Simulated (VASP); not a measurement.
# Ru2Rh (P4/mmm) in VASP: notebook

Aim: see how the results for Ru2Rh move with the level of theory and the settings. Levels: PBE, PBE+U. Tasks: single point.

Everything below comes from runs of VASP 6.6.1. Logs are shortened: lines on timing, memory, paths and dates and some standing lists are left out, and cuts for length are marked.

**1. The cell of the first run**

It takes space group P4/mmm (No. 123, tetragonal). The conventional cell has a = 2.685 Å, b = 2.685 Å, c = 6.157 Å, α = 90.00°, β = 90.00°, γ = 90.00°. Ru (site symmetry 4mm) has 5 Ru at 2.29 to 2.68 Å and 4 Rh at 2.71 Å within 3.0 Å. Rh (site symmetry 4/mmm) has 4 Rh at 2.68 Å and 8 Ru at 2.71 Å within 3.5 Å.

The cell was generated, and may not be a known phase.

**2. Single point, PBE**

The input, INCAR:

```
SYSTEM = Ru2Rh
PREC = Accurate
ENCUT = 620
EDIFF = 1E-6
ISMEAR = 0
SIGMA = 0.1
LREAL = .False.
LASPH = .True.
NELM = 120
ALGO = Normal
ISIF = 2
LWAVE = .False.
LCHARG = .True.
GGA = PE
LELF = .True.
LVHAR = .True.
NBANDS = 32
GGA_COMPAT = .False.
```

The input, KPOINTS:

```
Automatic mesh
0
Gamma
  16 16 8
  0 0 0
```

The input, POSCAR:

```
Ru2Rh
1.0
    2.6845275644      0.0000000000      0.0000000000
    0.0000000000      2.6845275644      0.0000000000
    0.0000000000      0.0000000000      6.1569165668
Ru Rh
2 1
Direct
    0.5000000000      0.5000000000      0.3138178640
    0.5000000000      0.5000000000      0.6861821360
    0.0000000000      0.0000000000      0.0000000000
```

Potentials or basis: VASP PAW PBE potentials, release 64 (Ru_sv, Rh_sv_GW).

The run is started by

```sh
$ cat potpaw_PBE.64/Ru_sv/POTCAR potpaw_PBE.64/Rh_sv_GW/POTCAR > POTCAR
$ mpirun -np 1 vasp_std > vasp.out
```

OUTCAR:

```text
SYSTEM = Ru2Rh
   PREC = Accurate
   ENCUT = 620
   EDIFF = 1E-6
   ISMEAR = 0
   LREAL = .False.
   LASPH = .True.
   NELM = 120
   ISIF = 2
   GGA = PE

 ion  position               nearest neighbor table
   1  0.500  0.500  0.314-   2 2.29   3 2.71   3 2.71   3 2.71   3 2.71
   2  0.500  0.500  0.686-   1 2.29   3 2.71   3 2.71   3 2.71   3 2.71
   3  0.000  0.000  0.000-   1 2.71   2 2.71   1 2.71   2 2.71   1 2.71   2 2.71   1 2.71   2 2.71

  LATTYP: Found a simple tetragonal cell.
 ALAT       =     2.6845275644
 C/A-ratio  =     2.2934823425

  Lattice vectors:

 A1 = (   2.6845275644,   0.0000000000,   0.0000000000)
 A2 = (   0.0000000000,   2.6845275644,   0.0000000000)
 A3 = (   0.0000000000,   0.0000000000,   6.1569165668)

Analysis of symmetry for initial positions (statically):
=====================================================================
 Subroutine PRICEL returns:
 Original cell was already a primitive cell.

 Routine SETGRP: Setting up the symmetry group for a
 simple tetragonal supercell.

 Subroutine GETGRP returns: Found 16 space group operations
 (whereof 16 operations were pure point group operations)
 out of a pool of 16 trial point group operations.

The static configuration has the point symmetry D_4h.

Analysis of symmetry for dynamics (positions and initial velocities):
=====================================================================
 Subroutine PRICEL returns:
 Original cell was already a primitive cell.

 Routine SETGRP: Setting up the symmetry group for a
 simple tetragonal supercell.

 Subroutine GETGRP returns: Found 16 space group operations
 (whereof 16 operations were pure point group operations)
 out of a pool of 16 trial point group operations.

The dynamic configuration has the point symmetry D_4h.

 Subroutine INISYM returns: Found 16 space group operations
 (whereof 16 operations are pure point group operations),
 and found     1 'primitive' translations

----------------------------------------------------------------------------------------

                                     Primitive cell

  volume of cell :      44.3710

  direct lattice vectors                    reciprocal lattice vectors
     2.684527564  0.000000000  0.000000000     0.372505022  0.000000000  0.000000000
     0.000000000  2.684527564  0.000000000     0.000000000  0.372505022  0.000000000
     0.000000000  0.000000000  6.156916567     0.000000000  0.000000000  0.162418962

  length of vectors
     2.684527564  2.684527564  6.156916567     0.372505022  0.372505022  0.162418962

  position of ions in fractional coordinates (direct lattice)
     0.500000000  0.500000000  0.313817864
     0.500000000  0.500000000  0.686182136
     0.000000000  0.000000000  0.000000000

  ion indices of the primitive-cell ions
   primitive index   ion index
                 1           1
                 2           2
                 3           3

----------------------------------------------------------------------------------------

 KPOINTS: Automatic mesh

Automatic generation of k-mesh.
 Grid dimensions read from file:
 generate k-points for:   16   16    8

 Generating k-lattice:

  Cartesian coordinates                     Fractional coordinates (reciprocal lattice)
     0.023281564  0.000000000  0.000000000     0.062500000  0.000000000  0.000000000
     0.000000000  0.023281564  0.000000000     0.000000000  0.062500000  0.000000000
     0.000000000  0.000000000  0.020302370     0.000000000  0.000000000  0.125000000

  Length of vectors
     0.023281564  0.023281564  0.020302370

  Shift w.r.t. Gamma in fractional coordinates (k-lattice)
     0.000000000  0.000000000  0.000000000

 Subroutine IBZKPT returns following result:
 ===========================================

 Found    225 irreducible k-points:

 Following reciprocal coordinates:
            Coordinates               Weight
  0.000000  0.000000  0.000000      1.000000
  0.062500  0.000000  0.000000      4.000000
  0.125000  0.000000  0.000000      4.000000
  0.187500  0.000000  0.000000      4.000000
  0.250000  0.000000  0.000000      4.000000
  0.312500  0.000000  0.000000      4.000000
[... 16 lines left out ...]
  0.437500  0.125000  0.000000      8.000000
  0.500000  0.125000  0.000000      4.000000
 [... further k-points ...]
   k-points           NKPTS =    225   k-points in BZ     NKDIM =    225   number of bands    NBANDS=     32
   number of dos      NEDOS =    301   number of ions     NIONS =      3
   total plane-waves  NPLWV =  28800
   dimension x,y,z NGX =    24 NGY =   24 NGZ =   50
   dimension x,y,z NGXF=    48 NGYF=   48 NGZF=  100
   ions per type =               2   1
   NGX,Y,Z   is equivalent  to a cutoff of  14.86, 14.86, 13.50 a.u.
   NGXF,Y,Z  is equivalent  to a cutoff of  29.73, 29.73, 27.00 a.u.
 SYSTEM =  Ru2Rh
   PREC   = accura    normal or accurate (medium, high low for compatibility)
   ISTART =      0    job   : 0-new  1-cont  2-samecut
   ICHARG =      2    charge: 1-file 2-atom 10-const
   ISPIN  =      1    spin polarized calculation?
   LNONCOLLINEAR =      F non collinear calculations
   LSORBIT =      F    spin-orbit coupling
   LASPH  =      T    aspherical Exc in radial PAW
   ENCUT  =  620.0 eV  45.57 Ry    6.75 a.u.   5.45  5.45 12.50*2*pi/ulx,y,z
   NELM   =    120;   NELMIN=  2; NELMDL= -5     # of ELM steps
   EDIFF  = 0.1E-05   stopping-criterion for ELM
   LREAL  =      F    real-space projection
   EDIFFG = 0.1E-04   stopping-criterion for IOM
   NSW    =      0    number of steps for IOM
   IBRION =     -1    ionic relax: 0-MD 1-quasi-New 2-CG
   NFREE  =      0    steps in history (QN), initial steepest desc. (CG)
   ISIF   =      2    stress and relaxation
   ISYM   =      2    0-nonsym 1-usesym 2-fastsym
   POTIM  = 0.5000    time-step for ionic-motion
   TEBEG  =    0.0;   TEEND  =   0.0 temperature during run
   PSTRESS=    0.0 pullay stress
   NELECT =      49.0000    total number of electrons
   NUPDOWN=      -1.0000    fix difference up-down
   EMIN   =  10.00;   EMAX   =-10.00  energy-range for DOS
   EFERMI =   0.00;   METHOD = LEGACY
   ISMEAR =     0;   SIGMA  =   0.10  broadening in eV -4-tet -1-fermi 0-gaus
   EFERMI_NEDOS =   21; number of points for ismear=-14 and -15
   IALGO  =     38    algorithm
   IMIX   =      4    mixing-type and parameters
     AMIX     =   0.40;   BMIX     =  1.00
     AMIX_MAG =   1.60;   BMIX_MAG =  1.00
  volume/ion in A,a.u.               =      14.79        99.81
  Fermi-wavevector in a.u.,A,eV,Ry     =   1.692156  3.197712 38.958835  2.863394
  Thomas-Fermi vector in A             =   2.773794
   LORBIT       =      0    0 simple, 1 ext, 2 COOP (PROOUT), +10 PAW based schemes
   GGA     = PE    functional components
   LHFCALC =     F    Hartree Fock is set to
   AEXX    =    0.0000 exact exchange contribution
   IVDW    =     0    specifies the selected vdW correction
   LEPSILON=     F    determine dielectric tensor
   LRPA    =     F    only Hartree local field effects (RPA)
 non-spin polarized calculation
 Gauss-broadening in eV      SIGMA  =   0.10
  energy-cutoff  :      620.00
  volume of cell :       44.37
 maximum number of plane-waves:      1593
 NGX is ok and might be reduce to    24

 number of electron      49.0000012 magnetization

 Free energy of the ion-electron system (eV)
  ---------------------------------------------------
  ext. energy  EPLUGINS =         0.00000000
  ---------------------------------------------------
  free energy    TOTEN  =       -23.86241457 eV

  energy without entropy =      -23.85120938  energy(sigma->0) =      -23.85681198

 E-fermi :  12.3343     XC(G=0): -13.5967

 val. band max:       12.3307906244   @ k =   0.3750   0.0625   0.1250
 cond. band min:      12.3348382618   @ k =   0.5000   0.1875   0.5000
 fundamental gap:      0.0040476374
 Fermi energy:        12.3342697153

 k-point     1 :       0.0000    0.0000    0.0000
  band No.  band energies     occupation
      1     -66.4322      2.00000
      2     -60.7055      2.00000
      3     -60.5305      2.00000
      4     -34.3397      2.00000
      5     -34.1046      2.00000
      6     -34.1046      2.00000
[... 24 lines left out ...]
     31      25.9011      0.00000
     32      26.0199      0.00000

 k-point     2 :       0.0625    0.0000    0.0000
  band No.  band energies     occupation
      1     -66.4307      2.00000
      2     -60.7033      2.00000
      3     -60.5283      2.00000
      4     -34.3380      2.00000
      5     -34.1208      2.00000
      6     -34.1033      2.00000
[... 24 lines left out ...]
     31      25.5108      0.00000
     32      25.9488      0.00000

 k-point     3 :       0.1250    0.0000    0.0000
  band No.  band energies     occupation
      1     -66.4265      2.00000
      2     -60.6971      2.00000
      3     -60.5221      2.00000
      4     -34.3331      2.00000
      5     -34.1664      2.00000
      6     -34.0993      2.00000
[... 24 lines left out ...]
     31      24.3112      0.00000
     32      26.1515      0.00000

 k-point     4 :       0.1875    0.0000    0.0000
  band No.  band energies     occupation
      1     -66.4201      2.00000
      2     -60.6877      2.00000
      3     -60.5129      2.00000
      4     -34.3258      2.00000
      5     -34.2342      2.00000
      6     -34.0933      2.00000
[... 24 lines left out ...]
     31      22.8519      0.00000
     32      26.3356      0.00000

 k-point     5 :       0.2500    0.0000    0.0000
  band No.  band energies     occupation
      1     -66.4125      2.00000
      2     -60.6765      2.00000
      3     -60.5020      2.00000
      4     -34.3174      2.00000
      5     -34.3133      2.00000
      6     -34.0862      2.00000
[... 584 lines left out ...]
     31      20.4392      0.00000
     32      24.9183      0.00000

 k-point    22 :       0.3750    0.1250    0.0000
  band No.  band energies     occupation
      1     -66.3929      2.00000
      2     -60.6476      2.00000
      3     -60.4736      2.00000
      4     -34.4497      2.00000
      5     -34.2944      2.00000
      6     -34.1326      2.00000
[... 24 lines left out ...]
     31      19.0946      0.00000
     32      23.5931      0.00000

 k-point    23 :       0.4375    0.1250    0.0000
  band No.  band energies     occupation
      1     -66.3887      2.00000
      2     -60.6413      2.00000
      3     -60.4674      2.00000
      4     -34.4931      2.00000
      5     -34.2896      2.00000
      6     -34.1283      2.00000
[... 24 lines left out ...]
     31      18.3276      0.00000
     32      22.5151      0.00000

 k-point    24 :       0.5000    0.1250    0.0000
  band No.  band energies     occupation
      1     -66.3871      2.00000
      2     -60.6391      2.00000
      3     -60.4652      2.00000
      4     -34.5083      2.00000
      5     -34.2880      2.00000
      6     -34.1268      2.00000
[... 24 lines left out ...]
     31      18.2878      0.00000
     32      22.0530      0.00000

 [... further k-points ...]
[... 5 lines left out ...]
  --------------------------------------------------------------------------------------
  -------------------------------------------------------------------------------------
  Total       -0.0896437     -0.0896437     -0.1073467      0.0000000     -0.0000000      0.0000000
  in kB       -3.2369162     -3.2369162     -3.8761476      0.0000000     -0.0000000      0.0000000
  external PRESSURE =      -3.4499933 kB  Pullay stress =       0.0000000 kB

 VOLUME and BASIS-vectors are now :
 -----------------------------------------------------------------------------
  energy-cutoff  :      620.00
  volume of cell :       44.37
      direct lattice vectors                 reciprocal lattice vectors
     2.684527564  0.000000000  0.000000000     0.372505022  0.000000000  0.000000000
     0.000000000  2.684527564  0.000000000     0.000000000  0.372505022  0.000000000
     0.000000000  0.000000000  6.156916567     0.000000000  0.000000000  0.162418962

 POSITION                                       TOTAL-FORCE (eV/Angst)
 -----------------------------------------------------------------------------------
      1.34226      1.34226      1.93215        -0.000000     -0.000000      0.001350
      1.34226      1.34226      4.22477         0.000000     -0.000000     -0.001350
      0.00000      0.00000      0.00000         0.000000      0.000000      0.000000
 -----------------------------------------------------------------------------------
    total drift:                                0.000000     -0.000000      0.000000

  FREE ENERGIE OF THE ION-ELECTRON SYSTEM (eV)
  ---------------------------------------------------
  free  energy   TOTEN  =       -23.8624145663 eV

  energy  without entropy=      -23.8512093848  energy(sigma->0) =      -23.85681198
```

Wall time 4.2 min (1 thread of AMD EPYC 9R45 (Zen 5), shared host); peak memory 0.49 GiB.

Results:

| Item | Value |
| --- | --- |
| Free energy | -23.8624 eV |
| Pressure | -0.3 GPa |
| Band gap on the k mesh | zero (an odd number of electrons rules out a gap without spin polarisation) |

**3. Single point, PBE, collinear spin, ferromagnetic start**

This run uses another cell than the first one, of 14.89 Å³/atom.

The input, INCAR:

```
ALGO = Normal ; EDIFF = 1E-6
ENCUT = 500 ; GGA = PE
GGA_COMPAT = F ; ISIF = 2
ISMEAR = 0 ; ISPIN = 2
LASPH = T ; LCHARG = F
LMAXMIX = 4 ; LORBIT = 11
LREAL = F ; LWAVE = F
MAGMOM = 1 1 1 ; NBANDS = 32
NELM = 200 ; PREC = Accurate
SIGMA = 0.1
```

The input, KPOINTS:

```
k-points
0
Gamma
  6 6 4
```

The input, POSCAR:

```
Ru2Rh
1.0
    2.7095439407      0.0000000000      0.0000000000
    0.0000000000      2.7095439407      0.0000000000
    0.0000000000      0.0000000000      6.0848007819
Ru Rh
2 1
Direct
    0.5000000000      0.5000000000      0.3154540710
    0.5000000000      0.5000000000      0.6845459290
    0.0000000000      0.0000000000      0.0000000000
```

Potentials or basis: VASP PAW PBE potentials, release 64 (Ru_pv, Rh_pv).

The run is started by

```sh
$ cat potpaw_PBE.64/Ru_pv/POTCAR potpaw_PBE.64/Rh_pv/POTCAR > POTCAR
$ mpirun -np 1 vasp_std > vasp.out
```

Run time: 72 s. Hardware: 1 thread of Oxide Virtual Turin-like, shared host; peak memory 0.17 GiB.

It converged, with:

```yaml
Free_energy: -24.5253 eV
Pressure: 0.3 GPa
Largest_force: 0.131 eV/Å
Net_moment: 0.00 μB per cell
Valence_electrons_inside_the_program's_atomic_spheres: Ru 12.63; Rh 13.83
```

Forces in eV/Å, atoms in the order of the input:
```
Ru   0.000  0.000 -0.131
Ru   0.000  0.000  0.131
Rh   0.000  0.000  0.000
```

Stress tensor (GPa, compression positive):
```
-0.07  0.00  0.00
 0.00 -0.07  0.00
 0.00  0.00  0.98
```

Levels at points of the mesh, in eV from the Fermi level:
Spin up:
```csv
k point,band 20,band 21,band 22,band 23,band 24,band 25
"(0.00, 0.00, 0.00)",-2.01,-0.81,-0.52,0.71,0.79,0.82
"(0.50, 0.00, 0.00)",-1.44,-0.42,0.52,0.77,2.02,2.23
"(0.50, 0.50, 0.00)",1.28,1.28,1.70,1.86,2.14,3.53
"(0.00, 0.00, 0.50)",-0.46,-0.18,-0.18,0.44,0.44,0.45
"(0.50, 0.00, 0.50)",-1.39,-0.87,0.16,0.16,0.61,1.54
"(0.50, 0.50, 0.50)",0.18,1.02,1.86,2.14,2.52,6.83
```
Spin down:
```tsv
k point	band 20	band 21	band 22	band 23	band 24	band 25
(0.00, 0.00, 0.00)	-2.01	-0.81	-0.52	0.71	0.79	0.82
(0.50, 0.00, 0.00)	-1.44	-0.42	0.52	0.77	2.02	2.23
(0.50, 0.50, 0.00)	1.28	1.28	1.70	1.86	2.14	3.53
(0.00, 0.00, 0.50)	-0.46	-0.18	-0.18	0.44	0.44	0.45
(0.50, 0.00, 0.50)	-1.39	-0.87	0.16	0.16	0.61	1.54
(0.50, 0.50, 0.50)	0.18	1.02	1.86	2.14	2.52	6.83
```

Caveat: the k points lie up to 0.39 Å⁻¹ apart.

**4. Single point, PBE+U**

The input, INCAR:

```
ALGO = Normal
EDIFF = 1E-6
ENCUT = 500
GGA = PE
GGA_COMPAT = False
ISIF = 2
ISMEAR = -1
LASPH = True
LCHARG = False
LDAU = True
LDAUJ = 0 0
LDAUL = -1 2
LDAUPRINT = 1
LDAUTYPE = 2
LDAUU = 0 5
LMAXMIX = 4
LREAL = False
LWAVE = False
NBANDS = 28
NELM = 200
PREC = Accurate
SIGMA = 0.1
```

The input, KPOINTS:

```
k-points
0
Gamma
  16 16 8
```

The input, POSCAR:

```
Ru2Rh
1.0
    2.6859122594      0.0000000000      0.0000000000
    0.0000000000      2.6859122594      0.0000000000
    0.0000000000      0.0000000000      6.1563476678
Ru Rh
2 1
Direct
    0.5000000000      0.5000000000      0.3162016283
    0.5000000000      0.5000000000      0.6837983717
    0.0000000000      0.0000000000      0.0000000000
```

The run is started by

```sh
$ cat potpaw_PBE.64/Ru_pv/POTCAR potpaw_PBE.64/Rh_pv/POTCAR > POTCAR
$ mpirun -np 1 vasp_std > vasp.out
```

Wall time 3.7 min (1 thread of Oxide Virtual Turin-like, shared host); peak memory 0.3 GiB.

Results (log left out):

```
Free energy            : -19.7509 eV
Pressure               : -2.7 GPa
Largest force          : 0.536 eV/Å
Band gap on the k mesh : zero (an odd number of electrons rules out a gap without spin polarisation)
```

Forces on the atoms (eV/Å):
```
Ru   0.000  0.000 -0.536
Ru   0.000  0.000  0.536
Rh   0.000  0.000  0.000
```

Stress tensor (GPa, compression positive):
```
-3.61  0.00  0.00
 0.00 -3.61  0.00
 0.00  0.00 -1.02
```

Levels at points of the mesh, in eV from the Fermi level:
```csv
k point,band 18,band 19,band 20,band 21,band 22,band 23,band 24,band 25,band 26,band 27
"(0.00, 0.00, 0.00)",-2.01,-1.74,-1.74,-0.94,-0.94,0.75,0.87,1.03,1.76,1.76
"(0.50, 0.00, 0.00)",-2.08,-2.07,-1.26,-0.54,0.55,0.93,2.40,2.41,2.45,4.22
"(0.50, 0.50, 0.00)",-0.70,1.25,1.26,1.26,1.79,2.14,2.40,4.01,4.01,10.53
"(0.00, 0.00, 0.50)",-2.73,-0.92,-0.83,-0.07,-0.07,0.61,0.61,0.69,1.19,2.58
"(0.50, 0.00, 0.50)",-1.42,-1.37,-1.05,-0.72,0.21,0.43,0.61,1.52,4.11,4.60
"(0.50, 0.50, 0.50)",-1.74,-1.74,-0.23,1.25,2.14,2.40,2.56,7.26,7.26,7.59
```

Eigenvalues of the final occupation matrices:
```
    site  spin  trace               eigenvalues
site 3 d     1   3.69  0.67 0.69 0.69 0.82 0.82
site 3 d     2   3.69  0.67 0.69 0.69 0.82 0.82
```

Caveat: U without spin polarisation on a metal has little footing; the U is typed as a test and isn't derived for this compound.

**5. Summary**

| level | potentials or basis | spin | U | cell | k mesh | cutoff (eV) | smearing | gap on the mesh (eV) | pressure (GPa) | largest force (eV/Å) |
| --- | --- | --- | --- | --- | --- | --- | --- | --- | --- | --- |
| PBE | VASP PAW PBE potentials, release 64 (Ru_sv, Rh_sv_GW) | off | - | a = 2.685, b = 2.685, c = 6.157 Å, 3 atoms, atomic positions A | 16 × 16 × 8 | 620 | gaussian 0.1 eV | none | -0.3 | - |
| PBE | VASP PAW PBE potentials, release 64 (Ru_pv, Rh_pv) | collinear, ferromagnetic start | - | a = 2.710, b = 2.710, c = 6.085 Å, 3 atoms, atomic positions B | 6 × 6 × 4 | 500 | gaussian 0.1 eV | none | 0.3 | 0.13 |
| PBE+U | VASP PAW PBE potentials, release 64 (Ru_pv, Rh_pv) | off | Rh d U = 5.0 eV | a = 2.686, b = 2.686, c = 6.156 Å, 3 atoms, atomic positions C | 16 × 16 × 8 | 500 | fermi-dirac 0.1 eV | none | -2.7 | 0.54 |

Alike in all rows: task single point.

Caveats: some runs use coarse meshes; U without spin polarisation on a metal has little footing (at least some runs); the U is typed as a test and isn't derived for this compound (at least some runs).

Absolute energies hang on the potentials; compare differences alone.

The gap in the log of VASP goes by the Fermi energy; the results here count the filled bands.